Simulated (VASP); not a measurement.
Wanted: the native input for a VASP 6.6.1 run.

- Task: single point
- Functional: PBE
- Dispersion: D3(BJ)
- Potentials or basis: VASP PAW PBE potentials, release 64 (Hf_pv, O)
- Cutoff: 520 eV
- k mesh: 12 × 12 × 1
- Occupations: gaussian, width 0.02 eV
- Spin: no spin polarisation
- Dipole correction: yes
- Further INCAR settings: ALGO = Normal; EDIFF = 1e-06; NBANDS = 18; NELMDL = -8

The structure of HfO2 lies in POSCAR:

```
HfO2
1.0
    2.8600000000      0.0000000000      0.0000000000
   -1.4300000000      2.4768326548      0.0000000000
    0.0000000000      0.0000000000     32.0000000000
Hf O
1 2
Direct
    0.0000000000      0.0000000000      0.5000000000
    0.3333333333      0.6666666667      0.5339062500
    0.3333333333      0.6666666667      0.4660937500
```

The input as run:

INCAR

```
PREC = Accurate
ENCUT = 520
EDIFF = 1E-6
ISMEAR = 0
SIGMA = 0.02
LREAL = F
LASPH = T
NELM = 120
ALGO = Normal
ISIF = 2
LWAVE = F
LCHARG = T
LDIPOL = T
IDIPOL = 3
DIPOL = 0.5 0.5 0.500
GGA = PE
IVDW = 12
LELF = T
LVHAR = T
LVACPOTAV = T
NBANDS = 18
GGA_COMPAT = F
NELMDL = -8
```

KPOINTS

```
Automatic mesh
0
Gamma
  12 12 1
```

Potentials or basis: VASP PAW PBE potentials, release 64 (Hf_pv, O).

The run is started by

```console
$ cat potpaw_PBE.64/Hf_pv/POTCAR potpaw_PBE.64/O/POTCAR > POTCAR
$ mpirun -np 1 vasp_std > vasp.out
```

It gave:

```
Largest force              : 4.763 eV/Å
Band gap on the k mesh     : 2.31 eV (least direct gap 2.43 eV)
Dispersion energy per atom : -0.139 eV
```

Caveat: spin-orbit coupling is left out, which moves the levels of the heavy elements.

Run time: 2.9 min on 1 thread of Intel(R) Xeon(R) Processor (Emerald Rapids), with other jobs on the host, peak memory 0.38 GiB.
